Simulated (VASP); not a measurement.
A run of VASP 6.6.1:

INCAR

```
SYSTEM = MnO
  PREC = Accurate
  ENCUT = 600
  EDIFF = 1E-6
  ISMEAR = -1
  SIGMA = 0.1
  LREAL = .FALSE.
  LASPH = .TRUE.
  NELM = 200
  ALGO = Normal
  ISIF = 2
  LWAVE = .FALSE.
  LCHARG = .FALSE.
  ISPIN = 2
  MAGMOM = 2.8 0
  LORBIT = 11
  LMAXMIX = 4
  NBANDS = 20
  GGA_COMPAT = .FALSE.
```

Contents of KPOINTS:

```
Automatic mesh
0
G
  9 9 9
  0 0 0
```

File POSCAR:

```
MnO
1.0
    0.0000000000      2.2230000000      2.2230000000
    2.2230000000      0.0000000000      2.2230000000
    2.2230000000      2.2230000000      0.0000000000
Mn O
1 1
Direct
    0.0000000000      0.0000000000      0.0000000000
    0.5000000000      0.5000000000      0.5000000000
```

Potentials or basis: VASP PAW LDA potentials, release 64 (Mn_pv, O).

The run is started by

```console
$ cat potpaw_LDA.64/Mn_pv/POTCAR potpaw_LDA.64/O/POTCAR > POTCAR
$ mpirun -np 1 vasp_std > vasp.out
```

Hardware: 1 thread of Intel Xeon 8481C, on a shared host.

Question: How long does it take, and how much memory?

Answer: Wall time 42 s on 1 thread of Intel Xeon 8481C (shared host), peak memory 0.17 GiB. Counts: scf iterations 16, k points 35.
